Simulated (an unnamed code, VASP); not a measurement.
# Two plane-wave programs on Be3CdSe4

The input INCAR:

```
  ALGO = Normal
  EDIFF = 1E-7
  EDIFFG = -0.08
  ENCUT = 600
  GGA = PE
  IBRION = 2
  ISIF = 3
  ISMEAR = 0
  LASPH = True
  LCHARG = False
  LREAL = False
  LWAVE = False
  NELM = 100
  NSW = 36
  PREC = Accurate
  SIGMA = 0.15
```

Contents of KPOINTS:

```
k-points
0
Gamma
  3 3 3
```

Contents of POSCAR:

```
Be3CdSe4
1.0
   -2.6650000000      2.6650000000      5.3300000000
    2.6650000000     -2.6650000000      5.3300000000
    2.6650000000      2.6650000000     -5.3300000000
Be Cd Se
3 1 4
Direct
    0.5000000000      0.5000000000      0.0000000000
    0.7500000000      0.2500000000      0.5000000000
    0.2500000000      0.7500000000      0.5000000000
    0.0000000000      0.0000000000      0.0000000000
    0.4120000000      0.8620000000      0.0000000000
    0.8620000000      0.4120000000      0.0000000000
    0.1380000000      0.1380000000      0.5500000000
    0.5880000000      0.5880000000      0.4500000000
```

Input for the unnamed code:

```yaml
crystal:
  lattice:
    - [-2.665, 2.665, 5.33]
    - [2.665, -2.665, 5.33]
    - [2.665, 2.665, -5.33]
  atoms:
    - { symbol: Be, position: [0.5, 0.5, 0.0] }
    - { symbol: Be, position: [0.75, 0.25, 0.5] }
    - { symbol: Be, position: [0.25, 0.75, 0.5] }
    - { symbol: Cd, position: [0.0, 0.0, 0.0] }
    - { symbol: Se, position: [0.412, 0.862, 0.0] }
    - { symbol: Se, position: [0.862, 0.412, 0.0] }
    - { symbol: Se, position: [0.138, 0.138, 0.55] }
    - { symbol: Se, position: [0.588, 0.588, 0.45] }
basis:
  ecutwfc: 420
kpoints:
  mp_grid: { grid: [3, 3, 3] }
hamiltonian:
  xc: pbe
scf:
  occupations: { method: gaussian, width: 0.15 }
  lower_state_search: "off"
output:
  forces: true
  stress: true
  eigenvalues: true
relax:
  adjacent_minimum: "off"
  f_tol: 0.08
  max_steps: 16
  cell: { stress_tol: 0.8 }
```

Alike in both runs: task relaxation of cell and atoms; functional PBE; k mesh 3 × 3 × 3; occupations gaussian, width 0.15 eV; no spin polarisation.

```csv
,VASP,unnamed code
version,VASP 6.6.1,unnamed code
potentials or method,"VASP PAW PBE potentials, release 64 (Be, Cd, Se)","scalar-relativistic, plane waves, PAW"
plane-wave cutoff (eV),600,420
valence electrons in the cell,42,90
```

VASP gave:

```
gap on the k mesh at the Fermi level, each at its own relaxed structure (eV)  : 2.59
relaxed volume (Å³/atom)                                                      : 20.07
relaxed length of the cell vector where the two differ most in proportion (Å) : 6.640
```

Q: Which values does the unnamed code return?

A: gap on the k mesh at the Fermi level, each at its own relaxed structure (eV): 2.60; relaxed volume (Å³/atom): 20.02; relaxed length of the cell vector where the two differ most in proportion (Å): 6.611.

VASP's potentials hold 42 valence electrons a cell and the unnamed code's 90, so a difference there can come from the potentials and not from the codes.

The k mesh is coarse, so the values compare programs but aren't converged.

Cost of the runs:

- unnamed code: 13 s of wall time on 1 thread of an Intel Xeon 6975P-C (Granite Rapids), started by `dft run input.yaml --threads 1 --pin off --max-ram 2560MiB --backend cpu --events-out ev --progress --plain --runs-dir out`.

Each time is that of a single run on a host shared with other jobs, which can slow it. The unnamed code's time covers its whole relaxation, of 4 steps. The unnamed code was a development build.
